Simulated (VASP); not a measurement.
# BeZn2Te3 in VASP: notebook, part 3 of 3

VASP 6.6.1. The steps go on from the part before.

**5. Single point, PBE (24.58 Å³/atom)**

This run uses another cell than the first one, of 24.58 Å³/atom.

The input, INCAR:

```
PREC = Accurate
ENCUT = 520
EDIFF = 1E-6
ISMEAR = 0
SIGMA = 0.02
LREAL = False
LASPH = True
NELM = 80
ALGO = Normal
ISIF = 2
LWAVE = False
LCHARG = False
GGA = PE
NBANDS = 56
```

The input, KPOINTS:

```
Automatic mesh
0
Gamma
  4 4 4
```

The input, POSCAR:

```
BeZn2Te3
1.0
    6.1449619709     -3.5515997263      0.0000000000
    6.1449619709      3.5515997263      0.0000000000
    0.0000000000      0.0000000000      6.7577668251
Be Zn Te
2 4 6
Direct
    0.8408907687      0.1591092313      0.0009055089
    0.1591092313      0.8408907687      0.5009055089
    0.1677276146      0.5063968088      0.9985169155
    0.4936031912      0.8322723854      0.9985169155
    0.5063968088      0.1677276146      0.4985169155
    0.8322723854      0.4936031912      0.4985169155
    0.1462706065      0.8537293935      0.1461575745
    0.5211836399      0.1655236003      0.1154515425
    0.8344763997      0.4788163601      0.1154515425
    0.8537293935      0.1462706065      0.6461575745
    0.1655236003      0.5211836399      0.6154515425
    0.4788163601      0.8344763997      0.6154515425
```

Potentials or basis: VASP PAW PBE potentials, release 64 (Be, Zn, Te).

On the command line:

```sh
> cat potpaw_PBE.64/Be/POTCAR potpaw_PBE.64/Zn/POTCAR potpaw_PBE.64/Te/POTCAR > POTCAR
> mpirun -np 1 vasp_std > vasp.out
```

OUTCAR:

```text
PREC = Accurate
   ENCUT = 520
   EDIFF = 1E-6
   ISMEAR = 0
   LREAL = False
   LASPH = True
   NELM = 80
   ISIF = 2
   GGA = PE

 ion  position               nearest neighbor table
   1  0.841  0.159  0.001-   8 2.38   9 2.38   7 2.38  10 2.40
   2  0.159  0.841  0.501-  11 2.38  12 2.38  10 2.38   7 2.40
   3  0.168  0.506  0.999-  11 2.59   8 2.59   9 2.59   7 2.59
   4  0.494  0.832  0.999-  12 2.59   9 2.59   8 2.59   7 2.59
   5  0.506  0.168  0.499-   8 2.59  11 2.59  12 2.59  10 2.59
   6  0.832  0.494  0.499-   9 2.59  12 2.59  11 2.59  10 2.59
   7  0.146  0.854  0.146-   1 2.38   2 2.40   3 2.59   4 2.59
   8  0.521  0.166  0.115-   1 2.38   5 2.59   3 2.59   4 2.59
   9  0.834  0.479  0.115-   1 2.38   6 2.59   4 2.59   3 2.59
  10  0.854  0.146  0.646-   2 2.38   1 2.40   5 2.59   6 2.59
  11  0.166  0.521  0.615-   2 2.38   3 2.59   5 2.59   6 2.59
  12  0.479  0.834  0.615-   2 2.38   4 2.59   6 2.59   5 2.59

  LATTYP: Found a base centered orthorhombic cell.
 ALAT       =     7.1031994526
 B/A-ratio  =     1.7301955300
 C/A-ratio  =     0.9513694315

  Lattice vectors:

 A1 = (  -6.1449619709,  -3.5515997263,   0.0000000000)
 A2 = (   6.1449619709,  -3.5515997263,   0.0000000000)
 A3 = (   0.0000000000,   0.0000000000,   6.7577668251)

Analysis of symmetry for initial positions (statically):
=====================================================================
 Subroutine PRICEL returns:
 Original cell was already a primitive cell.

 Routine SETGRP: Setting up the symmetry group for a
 base centered orthorhombic supercell.

 Subroutine GETGRP returns: Found  4 space group operations
 (whereof  2 operations were pure point group operations)
 out of a pool of  8 trial point group operations.

The static configuration has the point symmetry C_1h.
 The point group associated with its full space group is C_2v.

[... 157 lines left out ...]
   IVDW    =     0    specifies the selected vdW correction
   LEPSILON=     F    determine dielectric tensor
   LRPA    =     F    only Hartree local field effects (RPA)
 non-spin polarized calculation
 Gauss-broadening in eV      SIGMA  =   0.02
  energy-cutoff  :      520.00
  volume of cell :      294.97
 maximum number of plane-waves:      7964
 NGX is ok and might be reduce to    54

 number of electron      87.9999996 magnetization

 Free energy of the ion-electron system (eV)
  ---------------------------------------------------
  ext. energy  EPLUGINS =         0.00000000
  ---------------------------------------------------
  free energy    TOTEN  =       -35.38425865 eV

  energy without entropy =      -35.38425865  energy(sigma->0) =      -35.38425865

 E-fermi :   4.6496     XC(G=0):  -9.2969

 val. band max:        4.5511517023   @ k =   0.0000   0.0000   0.0000
 cond. band min:       6.4113815161   @ k =   0.5000   0.0000   0.0000
 fundamental gap:      1.8602298138
 Fermi energy:         4.6496449600

 k-point     1 :       0.0000    0.0000    0.0000
  band No.  band energies     occupation
      1      -7.9200      2.00000
      2      -6.7905      2.00000
      3      -6.4364      2.00000
      4      -6.4335      2.00000
      5      -6.4334      2.00000
      6      -6.4253      2.00000
[... 1228 lines left out ...]
     55       9.2090      0.00000
     56       9.2090      0.00000

------------------------ aborting loop because EDIFF is reached ----------------------------------------

  FORCE on cell =-STRESS in cart. coord.  units (eV):
  Direction    XX          YY          ZZ          XY          YZ          ZX
  --------------------------------------------------------------------------------------
  -------------------------------------------------------------------------------------
  Total       10.3271192     10.3255623     10.3247654      0.0000000      0.0000000      0.0000000
  in kB       56.0936060     56.0851497     56.0808213      0.0000000      0.0000000      0.0000000
  external PRESSURE =      56.0865256 kB  Pullay stress =       0.0000000 kB

 VOLUME and BASIS-vectors are now :
 -----------------------------------------------------------------------------
  energy-cutoff  :      520.00
  volume of cell :      294.97
      direct lattice vectors                 reciprocal lattice vectors
     6.144961971 -3.551599726  0.000000000     0.081367469 -0.140781630  0.000000000
     6.144961971  3.551599726  0.000000000     0.081367469  0.140781630  0.000000000
     0.000000000  0.000000000  6.757766825     0.000000000  0.000000000  0.147977879

 POSITION                                       TOTAL-FORCE (eV/Angst)
 -----------------------------------------------------------------------------------
      6.14496     -2.42142      0.00612         0.000000     -0.000444     -0.003113
      6.14496      2.42142      3.38500         0.000000      0.000444     -0.003113
      4.14247      1.20282      6.74774        -0.000256     -0.001418     -0.000187
      8.14745      1.20282      6.74774         0.000256     -0.001418     -0.000187
      4.14247     -1.20282      3.36886        -0.000256      0.001418     -0.000187
      8.14745     -1.20282      3.36886         0.000256      0.001418     -0.000187
      6.14496      2.51261      0.98770         0.000000     -0.000808      0.001442
      4.21979     -1.26316      0.78019        -0.001140      0.000874      0.001023
      8.07013     -1.26316      0.78019         0.001140      0.000874      0.001023
      6.14496     -2.51261      4.36658         0.000000      0.000808      0.001442
      4.21979      1.26316      4.15908        -0.001140     -0.000874      0.001023
      8.07013      1.26316      4.15908         0.001140     -0.000874      0.001023
 -----------------------------------------------------------------------------------
    total drift:                               -0.000001      0.000000      0.001319

  FREE ENERGIE OF THE ION-ELECTRON SYSTEM (eV)
  ---------------------------------------------------
  free  energy   TOTEN  =       -35.3842586485 eV

  energy  without entropy=      -35.3842586485  energy(sigma->0) =      -35.38425865
```

stdout:

```text
POSCAR found type information on POSCAR BeZnTe
 POSCAR found :  3 types and      12 ions
 scaLAPACK will be used
 LDA part: xc-table for (Slater+PW92), standard interpolation
 POSCAR, INCAR and KPOINTS ok, starting setup
 FFT: planning ... GRIDC
 FFT: planning ... GRID_SOFT
 FFT: planning ... GRID
 WAVECAR not read
 entering main loop
```

It took 7.4 min on 1 thread of Intel Xeon 8481C, shared host; peak memory 0.54 GiB.

What came out:

| Item | Value |
| --- | --- |
| Free energy | -35.3843 eV |
| Pressure | 5.6 GPa |
| Largest force | 0.003 eV/Å |
| Band gap on the k mesh | 1.86 eV (least direct gap 1.87 eV) |

Forces on the atoms (eV/Å):
```
Be   0.000  0.000 -0.003
Be   0.000  0.000 -0.003
Zn   0.000 -0.001  0.000
Zn   0.000 -0.001  0.000
Zn   0.000  0.001  0.000
Zn   0.000  0.001  0.000
Te   0.000 -0.001  0.001
Te  -0.001  0.001  0.001
Te   0.001  0.001  0.001
Te   0.000  0.001  0.001
Te  -0.001 -0.001  0.001
Te   0.001 -0.001  0.001
```

Levels at points of the mesh, in eV from the valence-band top:
```tsv
k point	band 40	band 41	band 42	band 43	band 44	band 45	band 46	band 47	band 48	band 49
(0.00, 0.00, 0.00)	-1.12	-1.10	-0.20	-0.02	0.00	1.87	2.31	2.51	2.52	3.80
(0.50, 0.00, 0.00)	-1.24	-1.21	-1.15	-1.10	-0.97	1.86	2.93	3.37	3.47	3.79
(0.50, 0.50, 0.00)	-1.49	-1.16	-1.11	-1.05	-0.90	1.86	2.78	3.62	3.67	3.68
(0.00, 0.00, 0.50)	-1.37	-0.64	-0.64	-0.62	-0.62	2.35	2.35	2.91	2.91	3.17
(0.50, 0.00, 0.50)	-1.96	-1.72	-1.72	-1.63	-1.63	2.07	2.07	3.20	3.20	3.44
(0.50, 0.50, 0.50)	-1.96	-1.75	-1.75	-1.60	-1.60	2.16	2.16	3.26	3.26	3.35
```

Caveat: the cell stands under pressure; spin-orbit coupling is left out, which moves the levels of the heavy elements.

**6. Overview**

| cell | k mesh | smearing | gap on the mesh (eV) | pressure (GPa) | largest force (eV/Å) |
| --- | --- | --- | --- | --- | --- |
| a = 6.963, b = 7.330, c = 7.330 Å, angles 120.0, 90.0, 90.0°, 12 atoms, atomic positions A | 2 × 2 × 2 | gaussian 0.1 eV | 1.74 | 0.1 | 0.09 |
| a = 7.331, b = 7.331, c = 6.962 Å, angles 90.0, 90.0, 60.0°, 12 atoms, atomic positions B | 3 × 3 × 3 | gaussian 0.2 eV | 1.74 | 0.1 | 0.01 |
| a = 6.952, b = 7.333, c = 7.331 Å, angles 119.9, 90.0, 90.0°, 12 atoms, atomic positions C | 2 × 2 × 2 | gaussian 0.1 eV | 1.73 | 0.1 | 0.01 |
| a = 7.097, b = 7.097, c = 6.758 Å, angles 90.0, 90.0, 60.1°, 12 atoms, atomic positions D | 4 × 4 × 4 | gaussian 0.02 eV | 1.86 | 5.6 | - |

Alike in all rows: task single point; level PBE; potentials or basis VASP PAW PBE potentials, release 64 (Be, Zn, Te); no spin polarisation; cutoff (eV) 520.

Caveats: some runs use coarse meshes; spin-orbit coupling is left out, which moves the levels of the heavy elements; the cell stands under pressure (at least some runs).

Total energies depend on the potentials used, so only differences within one code and one set of settings carry meaning.
